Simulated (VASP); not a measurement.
Crystal: GdO.

```
Gd O
1.0
     0.00000    2.70000    2.70000
     2.70000    0.00000    2.70000
     2.70000    2.70000    0.00000
Gd O
1 1
Direct
  0.00000 0.00000 0.00000
  0.75000 0.75000 0.75000
```

Base run:

| Quantity | Value |
| --- | --- |
| Program | VASP 6.6.1 |
| Functional | PBEsol |
| Potentials or basis | VASP PAW PBE potentials, release 64 (Gd, O) |
| Cutoff | 800 eV |
| k mesh | 9 × 9 × 9 |
| Occupations | fermi-dirac, width 0.05 eV |
| Spin | no spin polarisation |

Its results: band gap on the k mesh zero (bands 12 and 13 overlap by 0.02 eV); pressure -8.6 GPa.

Question: The run is repeated on the same cell with these changes: functional from PBEsol to PBE. What comes out?

Answer: Band gap on the k mesh zero (bands 12 and 13 overlap by 0.04 eV); pressure -4.4 GPa.

PBE binds less tightly than PBEsol, so the same cell stands under more pressure.

Caveats: the cell stands under tension; spin-orbit coupling is left out, which moves the levels of the heavy elements; the run has no spin polarisation; semilocal functionals describe open f shells poorly, which spoils levels, moments and volumes; the PAW data sets were made with another functional, which shifts forces and pressure a little (at least some runs).

Wall time of the runs with 2 atoms in the input: PBEsol single point, 73 s on 4 MPI ranks of AMD EPYC 7R43 (Zen 3); PBE single point, 1.8 min on 4 MPI ranks of Intel Xeon Platinum 8259CL (Skylake/Cascade Lake). Launch command: `mpirun -np 4 vasp_std > vasp.out`. This isn't a like-for-like benchmark. The hosts were shared with other jobs, which can slow a run.
